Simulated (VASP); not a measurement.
# Ti8CO16 (a cell with a defect) in VASP: further runs, part 2 of 2

VASP 6.6.1. Earlier steps stand in the parts before.

## Step 3: Single point, PBE

Contents of INCAR:

```
SYSTEM = Ti8CO16
ALGO = Normal
EDIFF = 1E-6
ENCUT = 520
GGA = PE
GGA_COMPAT = .False.
ISIF = 2
ISMEAR = -1
LASPH = .True.
LCHARG = .False.
LREAL = .False.
LWAVE = .False.
NBANDS = 116
NELM = 120
PREC = Accurate
SIGMA = 0.01
```

Contents of KPOINTS:

```
Automatic mesh
0
Gamma
  1 1 1
  0.25 0.25 0.25
```

Contents of POSCAR:

```
Ti8CO16
1.0
    4.6435389800      4.6435389800      0.0000000000
   -4.6435389800      4.6435389800      0.0000000000
    0.0000000000      0.0000000000      5.9273749100
Ti O C
8 16 1
Direct
    0.0022936170      0.4997275806     -0.0072193847
    0.5155250145      0.0234951188      0.0198845192
    0.0248706860     -0.0485427173      0.2285394497
    0.5376659937      0.4842998001      0.2667352789
   -0.0066224274      0.4807319395      0.5155850687
    0.4888431022     -0.0171147481      0.5162836916
   -0.0039272848      0.0131407317      0.7416384262
    0.4947670322      0.4891855134      0.7424004837
    0.2135971086      0.5078358360      0.2717277082
    0.6933802029     -0.0131305025      0.2477607748
    0.0050653177      0.1912304395     -0.0020811911
    0.4207502098      0.7023115374      0.0505670730
   -0.0593611901      0.8099001680     -0.0444935581
    0.5066707763      0.3175671630      0.0113763683
    0.3122418066      0.0363022687      0.2557022329
    0.8089761960      0.5191851539      0.2517036669
    0.1991420776      0.4896603668      0.7504710040
    0.6808434286      0.0157362736      0.7466627415
   -0.0072253081      0.2003135979      0.4858540321
    0.5009994554      0.6917005572      0.5162612533
    0.0020136581      0.8018508116      0.5000986179
    0.5055544941      0.3069988227      0.5079030845
    0.2985541859     -0.0021141203      0.7491932040
    0.7954360922      0.4951207495      0.7507738362
    0.2235341416      0.6835500926      0.1428192097
```

Potentials or basis: VASP PAW PBE potentials, release 64 (Ti_sv, O, C).

Command:

```bash
cat potpaw_PBE.64/Ti_sv/POTCAR potpaw_PBE.64/O/POTCAR potpaw_PBE.64/C/POTCAR > POTCAR
mpirun -np 1 vasp_std > vasp.out
```

OUTCAR:

```text
SYSTEM = Ti8CO16
   EDIFF = 1E-6
   ENCUT = 520
   GGA = PE
   ISIF = 2
   ISMEAR = -1
   LASPH = .True.
   LREAL = .False.
   NELM = 120
   PREC = Accurate

 ion  position               nearest neighbor table
   1  0.002  0.500  0.993-  17 1.93  24 1.98  16 2.00  11 2.03  25 2.09  13 2.09   9 2.16   5 2.83

   2  0.516  0.023  0.020-  10 1.80  14 1.93  15 1.93  18 1.95  23 2.15  12 2.21
   3  0.025  0.951  0.229-  21 1.89  13 1.95  15 1.97  11 2.09  10 2.19  19 2.25  25 2.25   7 2.92

   4  0.538  0.484  0.267-  16 1.80  22 1.86  14 1.88  20 2.02  12 2.07   9 2.13   8 2.83
   5  0.993  0.481  0.516-  19 1.85  24 1.91  17 1.94  16 1.99   9 2.05  21 2.11   1 2.83
   6  0.489  0.983  0.516-  23 1.86  18 1.87  20 1.91  15 1.96  10 2.08  22 2.13
   7  0.996  0.013  0.742-  13 1.88  11 1.92  19 1.95  23 1.99  21 1.99  18 2.07   3 2.92
   8  0.495  0.489  0.742-  22 1.84  20 1.89  17 1.94  14 1.95  24 1.98  12 2.35   4 2.83
   9  0.214  0.508  0.272-  25 1.39   5 2.05   4 2.13   1 2.16
  10  0.693  0.987  0.248-   2 1.80   6 2.08   3 2.19
  11  0.005  0.191  0.998-   7 1.92   1 2.03   3 2.09
  12  0.421  0.702  0.051-  25 1.41   4 2.07   2 2.21   8 2.35
  13  0.941  0.810  0.956-   7 1.88   3 1.95   1 2.09
  14  0.507  0.318  0.011-   4 1.88   2 1.93   8 1.95
  15  0.312  0.036  0.256-   2 1.93   6 1.96   3 1.97
  16  0.809  0.519  0.252-   4 1.80   5 1.99   1 2.00
  17  0.199  0.490  0.750-   1 1.93   5 1.94   8 1.94
  18  0.681  0.016  0.747-   6 1.87   2 1.95   7 2.07
  19  0.993  0.200  0.486-   5 1.85   7 1.95   3 2.25
  20  0.501  0.692  0.516-   8 1.89   6 1.91   4 2.02
  21  0.002  0.802  0.500-   3 1.89   7 1.99   5 2.11
  22  0.506  0.307  0.508-   8 1.84   4 1.86   6 2.13
  23  0.299  0.998  0.749-   6 1.86   7 1.99   2 2.15
  24  0.795  0.495  0.751-   5 1.91   8 1.98   1 1.98
  25  0.224  0.684  0.143-   9 1.39  12 1.41   1 2.09   3 2.25

  LATTYP: Found a simple tetragonal cell.
 ALAT       =     6.5669558029
 C/A-ratio  =     0.9026061828

  Lattice vectors:

 A1 = (   4.6435389800,   4.6435389800,   0.0000000000)
 A2 = (  -4.6435389800,   4.6435389800,   0.0000000000)
 A3 = (   0.0000000000,   0.0000000000,   5.9273749100)

Analysis of symmetry for initial positions (statically):
[... 176 lines left out ...]
   LHFCALC =     F    Hartree Fock is set to
   AEXX    =    0.0000 exact exchange contribution
   IVDW    =     0    specifies the selected vdW correction
   LEPSILON=     F    determine dielectric tensor
   LRPA    =     F    only Hartree local field effects (RPA)
 non-spin polarized calculation
  energy-cutoff  :      520.00
  volume of cell :      255.62
 maximum number of plane-waves:      6869
 NGX is ok and might be reduce to    50

 number of electron     195.9999998 magnetization

 Free energy of the ion-electron system (eV)
  ---------------------------------------------------
  ext. energy  EPLUGINS =         0.00000000
  ---------------------------------------------------
  free energy    TOTEN  =      -218.32445347 eV

  energy without entropy =     -218.32445347  energy(sigma->0) =     -218.32445347

 E-fermi :   6.9202     XC(G=0): -11.4424

 val. band max:        6.6948126408   @ k =   0.2500   0.2500   0.2500
 cond. band min:       7.1643369759   @ k =  -0.2500   0.2500   0.2500
 fundamental gap:      0.4695243351
 Fermi energy:         6.9202462641

 k-point     1 :       0.2500    0.2500    0.2500
  band No.  band energies     occupation
      1     -52.0311      2.00000
      2     -51.9454      2.00000
      3     -51.7001      2.00000
      4     -51.6685      2.00000
      5     -51.6142      2.00000
      6     -51.3724      2.00000
[... 441 lines left out ...]
    109       8.1476      0.00000
    110       8.2870      0.00000
 [bands above 110 left out]

------------------------ aborting loop because EDIFF is reached ----------------------------------------

  FORCE on cell =-STRESS in cart. coord.  units (eV):
  Direction    XX          YY          ZZ          XY          YZ          ZX
  --------------------------------------------------------------------------------------
  -------------------------------------------------------------------------------------
  Total       10.6126438     10.7638291     16.9690787      1.9761916      2.1281857      5.0354960
  in kB       66.5186741     67.4662843    106.3599840     12.3865127     13.3391918     31.5618356
  external PRESSURE =      80.1149808 kB  Pullay stress =       0.0000000 kB

 VOLUME and BASIS-vectors are now :
 -----------------------------------------------------------------------------
  energy-cutoff  :      520.00
  volume of cell :      255.62
      direct lattice vectors                 reciprocal lattice vectors
     4.643538980  4.643538980  0.000000000     0.107676495  0.107676495  0.000000000
    -4.643538980  4.643538980  0.000000000    -0.107676495  0.107676495  0.000000000
     0.000000000  0.000000000  5.927374910     0.000000000  0.000000000  0.168708748

 POSITION                                       TOTAL-FORCE (eV/Angst)
 -----------------------------------------------------------------------------------
     -2.30985      2.33115      5.88458        -0.020784     -0.044764      0.184275
      2.28476      2.50296      0.11786        -0.054014     -0.166198     -0.126911
     -4.30264      4.53362      1.35464        -0.135792      0.086964      0.054886
      0.24781      4.74554      1.58104        -0.200157      0.002045      0.105131
      2.38049      6.84508      3.05607        -0.010193      0.129396      0.024833
     -2.29410      6.83403      3.06021        -0.159969      0.062602      0.011681
[... 17 lines left out ...]
      1.39453      5.99275      4.45012        -0.042056      0.037210      0.045496
     -2.13610      4.21208      0.84654        -0.090383      0.055928     -0.147753
 -----------------------------------------------------------------------------------
    total drift:                               -0.000842      0.000468     -0.001057

  FREE ENERGIE OF THE ION-ELECTRON SYSTEM (eV)
  ---------------------------------------------------
  free  energy   TOTEN  =      -218.3244534694 eV

  energy  without entropy=     -218.3244534693  energy(sigma->0) =     -218.32445347
```

It took 8 min on 1 thread of Intel Xeon 8481C, shared host; peak memory 0.38 GiB.

What came out:

- Free energy: -218.3245 eV
- Pressure: 8.0 GPa
- Largest force: 0.316 eV/Å
- Band gap on the k mesh: 0.47 eV

Forces on the atoms (eV/Å):
```
Ti  -0.021 -0.045  0.184
Ti  -0.054 -0.166 -0.127
Ti  -0.136  0.087  0.055
Ti  -0.200  0.002  0.105
Ti  -0.010  0.129  0.025
Ti  -0.160  0.063  0.012
Ti  -0.078 -0.057 -0.024
Ti   0.057 -0.111  0.291
O    0.085 -0.107  0.093
O    0.042  0.152  0.135
O   -0.029  0.038 -0.057
O    0.028  0.028  0.048
O    0.035  0.011  0.017
O    0.178  0.039 -0.176
O    0.017 -0.131  0.003
O    0.089  0.007 -0.096
O   -0.043  0.048 -0.224
O    0.081  0.092  0.046
O    0.054 -0.047 -0.033
O   -0.011  0.065 -0.240
O    0.100 -0.095 -0.038
O    0.152 -0.170 -0.018
O   -0.044  0.075  0.121
O   -0.042  0.037  0.045
C   -0.090  0.056 -0.148
```
